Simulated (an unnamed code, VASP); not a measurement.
# MgZrH4 in VASP and in the unnamed code

```
CELL_PARAMETERS angstrom
3.24701 0.00000 0.00000
0.00000 3.24701 0.00000
0.00000 0.00000 5.05156
ATOMIC_POSITIONS crystal
Mg 0.50000 0.50000 0.00000
Zr 0.00000 0.00000 0.50000
H 0.00000 0.50000 0.75766
H 0.50000 0.00000 0.75766
H 0.00000 0.50000 0.24234
H 0.50000 0.00000 0.24234
```

Alike in both runs: functional PBE; k mesh 3 × 3 × 3; occupations gaussian, width 0.15 eV; no spin polarisation.

The unnamed code relaxed the structure, and its values are those at the end. VASP's run is a single point on that final structure, the one shown.

```csv
,VASP,unnamed code
version,VASP 6.6.1,unnamed code
potentials or method,"VASP PAW PBE potentials, release 64 (Mg, Zr_sv, H)","scalar-relativistic, plane waves, PAW"
plane-wave cutoff (eV),600,420
valence electrons in the cell,18,26
```

|  | VASP | unnamed code | unnamed code less VASP |
| --- | --- | --- | --- |
| gap on the k mesh at the Fermi level (eV) | 0.54 | 0.55 | +0.002 |
| least direct gap on the mesh (eV) | 1.81 | 1.81 | +0.002 |
| pressure (GPa) | -0.2 | -0.1 | +0.12 |
| rms of the force components (eV/Å) | 0.008 | 0.004 | -0.0042 |

With one functional, cell and mesh, what is left measures potentials, basis and numerics. VASP's potentials hold 18 valence electrons a cell and the unnamed code's 26, so a difference there can come from the potentials and not from the codes.

The k mesh is coarse, so the values compare programs but aren't converged.

Time and hardware:

|  | VASP | unnamed code |
| --- | --- | --- |
| wall time | not given | 4 s |
| run on | 1 core | 1 thread |
| processor | AMD EPYC 7R13 (Zen 3) | Intel Xeon 6975P-C (Granite Rapids) |
| launch command | `mpirun -np 1 vasp_std > vasp.out` | `dft run input.yaml --threads 1 --pin off --max-ram 2560MiB --backend cpu --events-out ev --progress --plain --runs-dir out` |

Each time is that of a single run on a shared host, so it is rough. The unnamed code's time covers its whole relaxation, of 8 steps. The unnamed code was a development build. These times show the scale of the cost.
